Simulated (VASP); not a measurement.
# Ru (Fd-3m) in VASP: a series of runs

Runs on Ru. Level: PBE. Tasks: electric field gradients.

Program: VASP 6.6.1. These are calculated values, not measurements. Logs are shortened: lines on timing, memory, paths and dates and some standing lists are left out, and cuts for length are marked.

**1. The cell of the first run**

It takes space group Fd-3m (No. 227, cubic). The conventional cell has a = 5.344 Å, b = 5.344 Å, c = 5.344 Å, α = 90.00°, β = 90.00°, γ = 90.00°. Ru (site symmetry -43m) has 4 Ru at 2.31 Å within 3.1 Å.

**2. Electric field gradients, PBE (volume scaled by 0.9405)**

Contents of INCAR:

```
PREC = Accurate
ENCUT = 520
EDIFF = 1E-8
ISMEAR = -1
SIGMA = 0.03
LREAL = False
LASPH = True
NELM = 60
ALGO = Normal
ISIF = 2
LWAVE = False
LCHARG = False
GGA = PE
LEFG = True
NBANDS = 21
```

Contents of KPOINTS:

```
regular mesh
0
Gamma
  10 10 10
```

Contents of POSCAR:

```
Ru
1.0
    0.0000000000      2.6717908066      2.6717908066
    2.6717908066      0.0000000000      2.6717908066
    2.6717908066      2.6717908066      0.0000000000
Ru
2
Direct
    0.0000000000      0.0000000000      0.0000000000
    0.2500000000      0.2500000000      0.2500000000
```

Potentials or basis: VASP PAW PBE potentials, release 64 (Ru_pv).

Started as:

```sh
$ cat potpaw_PBE.64/Ru_pv/POTCAR > POTCAR
$ mpirun -np 1 vasp_std > vasp.out
```

OUTCAR:

```text
PREC = Accurate
   ENCUT = 520
   EDIFF = 1E-8
   ISMEAR = -1
   LREAL = False
   LASPH = True
   NELM = 60
   ISIF = 2
   GGA = PE

 ion  position               nearest neighbor table
   1  0.000  0.000  0.000-   2 2.31   2 2.31   2 2.31   2 2.31
   2  0.250  0.250  0.250-   1 2.31   1 2.31   1 2.31   1 2.31

  LATTYP: Found a face centered cubic cell.
 ALAT       =     5.3435816132

  Lattice vectors:

 A1 = (   0.0000000000,   2.6717908066,   2.6717908066)
 A2 = (   2.6717908066,   0.0000000000,   2.6717908066)
 A3 = (   2.6717908066,   2.6717908066,   0.0000000000)

Analysis of symmetry for initial positions (statically):
=====================================================================
 Subroutine PRICEL returns:
 Original cell was already a primitive cell.

 Routine SETGRP: Setting up the symmetry group for a
 face centered cubic supercell.

 Subroutine GETGRP returns: Found 48 space group operations
 (whereof 24 operations were pure point group operations)
 out of a pool of 48 trial point group operations.

The static configuration has the point symmetry T_d .
 The point group associated with its full space group is O_h .

Analysis of symmetry for dynamics (positions and initial velocities):
=====================================================================
 Subroutine PRICEL returns:
 Original cell was already a primitive cell.

 Routine SETGRP: Setting up the symmetry group for a
 face centered cubic supercell.

 Subroutine GETGRP returns: Found 48 space group operations
 (whereof 24 operations were pure point group operations)
 out of a pool of 48 trial point group operations.

The dynamic configuration has the point symmetry T_d .
 The point group associated with its full space group is O_h .

 Subroutine INISYM returns: Found 48 space group operations
 (whereof 24 operations are pure point group operations),
 and found     1 'primitive' translations

----------------------------------------------------------------------------------------

                                     Primitive cell

  volume of cell :      38.1450

  direct lattice vectors                    reciprocal lattice vectors
     0.000000000  2.671790807  2.671790807    -0.187140400  0.187140400  0.187140400
     2.671790807  0.000000000  2.671790807     0.187140400 -0.187140400  0.187140400
     2.671790807  2.671790807  0.000000000     0.187140400  0.187140400 -0.187140400

  length of vectors
     3.778482795  3.778482795  3.778482795     0.324136681  0.324136681  0.324136681

  position of ions in fractional coordinates (direct lattice)
     0.000000000  0.000000000  0.000000000
     0.250000000  0.250000000  0.250000000

  ion indices of the primitive-cell ions
   primitive index   ion index
                 1           1
                 2           2

----------------------------------------------------------------------------------------

 KPOINTS: regular mesh

Automatic generation of k-mesh.
 Grid dimensions read from file:
 generate k-points for:   10   10   10

 Generating k-lattice:

  Cartesian coordinates                     Fractional coordinates (reciprocal lattice)
    -0.018714040  0.018714040  0.018714040     0.100000000  0.000000000  0.000000000
     0.018714040 -0.018714040  0.018714040     0.000000000  0.100000000  0.000000000
     0.018714040  0.018714040 -0.018714040     0.000000000  0.000000000  0.100000000

  Length of vectors
     0.032413668  0.032413668  0.032413668

  Shift w.r.t. Gamma in fractional coordinates (k-lattice)
     0.000000000  0.000000000  0.000000000

 Subroutine IBZKPT returns following result:
 ===========================================

 Found     47 irreducible k-points:

 Following reciprocal coordinates:
            Coordinates               Weight
  0.000000  0.000000  0.000000      1.000000
  0.100000  0.000000  0.000000      8.000000
  0.200000  0.000000  0.000000      8.000000
  0.300000  0.000000  0.000000      8.000000
  0.400000  0.000000  0.000000      8.000000
  0.500000  0.000000  0.000000      4.000000
[... 16 lines left out ...]
  0.300000  0.300000  0.000000      6.000000
  0.400000  0.300000  0.000000     24.000000
 [... further k-points ...]
   k-points           NKPTS =     47   k-points in BZ     NKDIM =     47   number of bands    NBANDS=     21
   number of dos      NEDOS =    301   number of ions     NIONS =      2
   total plane-waves  NPLWV =  21952
   dimension x,y,z NGX =    28 NGY =   28 NGZ =   28
   dimension x,y,z NGXF=    56 NGYF=   56 NGZF=   56
   ions per type =               2
   NGX,Y,Z   is equivalent  to a cutoff of  12.32, 12.32, 12.32 a.u.
   NGXF,Y,Z  is equivalent  to a cutoff of  24.64, 24.64, 24.64 a.u.
 SYSTEM =  unknown system
   PREC   = accura    normal or accurate (medium, high low for compatibility)
   ISTART =      0    job   : 0-new  1-cont  2-samecut
   ICHARG =      2    charge: 1-file 2-atom 10-const
   ISPIN  =      1    spin polarized calculation?
   LNONCOLLINEAR =      F non collinear calculations
   LSORBIT =      F    spin-orbit coupling
   LASPH  =      T    aspherical Exc in radial PAW
   ENCUT  =  520.0 eV  38.22 Ry    6.18 a.u.   7.03  7.03  7.03*2*pi/ulx,y,z
   NELM   =     60;   NELMIN=  2; NELMDL= -5     # of ELM steps
   EDIFF  = 0.1E-07   stopping-criterion for ELM
   LREAL  =      F    real-space projection
   EDIFFG = 0.1E-06   stopping-criterion for IOM
   NSW    =      0    number of steps for IOM
   IBRION =     -1    ionic relax: 0-MD 1-quasi-New 2-CG
   NFREE  =      0    steps in history (QN), initial steepest desc. (CG)
   ISIF   =      2    stress and relaxation
   ISYM   =      2    0-nonsym 1-usesym 2-fastsym
   POTIM  = 0.5000    time-step for ionic-motion
   TEBEG  =    0.0;   TEEND  =   0.0 temperature during run
   PSTRESS=    0.0 pullay stress
   NELECT =      28.0000    total number of electrons
   NUPDOWN=      -1.0000    fix difference up-down
   EMIN   =  10.00;   EMAX   =-10.00  energy-range for DOS
   EFERMI =   0.00;   METHOD = LEGACY
   ISMEAR =    -1;   SIGMA  =   0.03  broadening in eV -4-tet -1-fermi 0-gaus
   EFERMI_NEDOS =   21; number of points for ismear=-14 and -15
   IALGO  =     38    algorithm
   IMIX   =      4    mixing-type and parameters
     AMIX     =   0.40;   BMIX     =  1.00
     AMIX_MAG =   1.60;   BMIX_MAG =  1.00
  volume/ion in A,a.u.               =      19.07       128.71
  Fermi-wavevector in a.u.,A,eV,Ry     =   1.476777  2.790705 29.672561  2.180872
  Thomas-Fermi vector in A             =   2.591263
   LORBIT       =      0    0 simple, 1 ext, 2 COOP (PROOUT), +10 PAW based schemes
   GGA     = PE    functional components
[... 5 lines left out ...]
 non-spin polarized calculation
  energy-cutoff  :      520.00
  volume of cell :       38.14
 maximum number of plane-waves:      1037
   NGX = 13   NGY = 13   NGZ = 13

 number of electron      28.0000002 magnetization

 Free energy of the ion-electron system (eV)
  ---------------------------------------------------
  ext. energy  EPLUGINS =         0.00000000
  ---------------------------------------------------
  free energy    TOTEN  =       -16.00829218 eV

  energy without entropy =      -16.00418221  energy(sigma->0) =      -16.00623720

 E-fermi :   7.8291     XC(G=0): -11.6710

 val. band max:        7.7622267168   @ k =   0.3000   0.1000   0.0000
 cond. band min:       7.8335002117   @ k =   0.4000   0.3000   0.0000
 fundamental gap:      0.0712734949
 Fermi energy:         7.8291104359

 k-point     1 :       0.0000    0.0000    0.0000
  band No.  band energies     occupation
      1     -35.4830      2.00000
      2     -35.4830      2.00000
      3     -35.4830      2.00000
      4     -34.4498      2.00000
      5     -34.4498      2.00000
      6     -34.4498      2.00000
[... 13 lines left out ...]
     20      20.5955      0.00000
     21      21.0947      0.00000

 k-point     2 :       0.1000    0.0000    0.0000
  band No.  band energies     occupation
      1     -35.4952      2.00000
      2     -35.4952      2.00000
      3     -35.4814      2.00000
      4     -34.4524      2.00000
      5     -34.4369      2.00000
      6     -34.4369      2.00000
[... 13 lines left out ...]
     20      19.2387      0.00000
     21      20.6924      0.00000

 k-point     3 :       0.2000    0.0000    0.0000
  band No.  band energies     occupation
      1     -35.5257      2.00000
      2     -35.5257      2.00000
      3     -35.4774      2.00000
      4     -34.4584      2.00000
      5     -34.4043      2.00000
      6     -34.4043      2.00000
[... 13 lines left out ...]
     20      18.6915      0.00000
     21      19.3395      0.00000

 k-point     4 :       0.3000    0.0000    0.0000
  band No.  band energies     occupation
      1     -35.5611      2.00000
      2     -35.5611      2.00000
      3     -35.4733      2.00000
      4     -34.4650      2.00000
      5     -34.3664      2.00000
      6     -34.3664      2.00000
[... 13 lines left out ...]
     20      18.6911      0.00000
     21      18.7375      0.00000

 k-point     5 :       0.4000    0.0000    0.0000
  band No.  band energies     occupation
      1     -35.5882      2.00000
      2     -35.5882      2.00000
      3     -35.4705      2.00000
      4     -34.4696      2.00000
      5     -34.3373      2.00000
      6     -34.3373      2.00000
[... 13 lines left out ...]
     20      18.6913      0.00000
     21      18.6952      0.00000
[... 382 lines left out ...]
     20      18.3729      0.00000
     21      18.6907      0.00000

 k-point    22 :      -0.2000    0.2000    0.0000
  band No.  band energies     occupation
      1     -35.6442      2.00000
      2     -35.5626      2.00000
      3     -35.3857      2.00000
      4     -34.5508      2.00000
      5     -34.3646      2.00000
      6     -34.2843      2.00000
[... 13 lines left out ...]
     20      18.6912      0.00000
     21      18.6915      0.00000

 k-point    23 :       0.3000    0.3000    0.0000
  band No.  band energies     occupation
      1     -35.6438      2.00000
      2     -35.6438      2.00000
      3     -35.2755      2.00000
      4     -34.6717      2.00000
      5     -34.2783      2.00000
      6     -34.2783      2.00000
[... 13 lines left out ...]
     20      16.2369      0.00000
     21      18.6845      0.00000

 k-point    24 :       0.4000    0.3000    0.0000
  band No.  band energies     occupation
      1     -35.6784      2.00000
      2     -35.6691      2.00000
      3     -35.2129      2.00000
      4     -34.7352      2.00000
      5     -34.2509      2.00000
      6     -34.2430      2.00000
[... 13 lines left out ...]
     20      15.0316      0.00000
     21      18.6897      0.00000

 [... further k-points ...]
[... 5 lines left out ...]
  --------------------------------------------------------------------------------------
  -------------------------------------------------------------------------------------
  Total        2.8563209      2.8563209      2.8563209      0.0000000      0.0000000     -0.0000000
  in kB      119.9720902    119.9720902    119.9720902      0.0000000      0.0000000     -0.0000000
  external PRESSURE =     119.9720902 kB  Pullay stress =       0.0000000 kB

 VOLUME and BASIS-vectors are now :
 -----------------------------------------------------------------------------
  energy-cutoff  :      520.00
  volume of cell :       38.14
      direct lattice vectors                 reciprocal lattice vectors
     0.000000000  2.671790807  2.671790807    -0.187140400  0.187140400  0.187140400
     2.671790807  0.000000000  2.671790807     0.187140400 -0.187140400  0.187140400
     2.671790807  2.671790807  0.000000000     0.187140400  0.187140400 -0.187140400

 POSITION                                       TOTAL-FORCE (eV/Angst)
 -----------------------------------------------------------------------------------
      0.00000      0.00000      0.00000        -0.000000     -0.000000     -0.000000
      1.33590      1.33590      1.33590         0.000000      0.000000      0.000000
 -----------------------------------------------------------------------------------
    total drift:                                0.000000      0.000000      0.000000

  FREE ENERGIE OF THE ION-ELECTRON SYSTEM (eV)
  ---------------------------------------------------
  free  energy   TOTEN  =       -16.0082921807 eV

  energy  without entropy=      -16.0041822137  energy(sigma->0) =      -16.00623720

 Electric field gradients (V/A^2)
---------------------------------------------------------------------
 ion       V_xx      V_yy      V_zz      V_xy      V_xz      V_yz
---------------------------------------------------------------------
   1       0.000     0.000     0.000     0.001     0.001     0.001
   2       0.000     0.000     0.000     0.001     0.001     0.001
---------------------------------------------------------------------

 Electric field gradients after diagonalization (V/A^2)
 (convention: |V_zz| > |V_xx| > |V_yy|)
----------------------------------------------------------------------
 ion       V_xx      V_yy      V_zz     asymmetry (V_yy - V_xx)/ V_zz
----------------------------------------------------------------------
   1      -0.001    -0.001     0.001       0.000
   2      -0.001    -0.001     0.001       0.000
----------------------------------------------------------------------

           NMR quadrupolar parameters

 Cq : quadrupolar parameter    Cq=e*Q*V_zz/h
 eta: asymmetry parameters     (V_yy - V_xx)/ V_zz
 Q  : nuclear electric quadrupole moment in mb (millibarn)
----------------------------------------------------------------------
 ion       Cq(MHz)       eta       Q (mb)
----------------------------------------------------------------------
   1       0.000       0.000       1.000
   2       0.000       0.000       1.000
----------------------------------------------------------------------
```

Wall time 62 s (1 thread of Intel Xeon 8259CL, shared host); peak memory 0.17 GiB.

Results:

| Item | Value |
| --- | --- |
| Free energy | -16.0083 eV |
| Pressure | 12.0 GPa |
| Band gap on the k mesh | zero (band 14 reaches 8.34 eV, above the bottom of band 15 at 7.30 eV) |

Caveat: without QUAD_EFG the Cq values of the log hold for a quadrupole moment of 1 mb, not for the nuclei.

(Continued in part 2 of 3.)
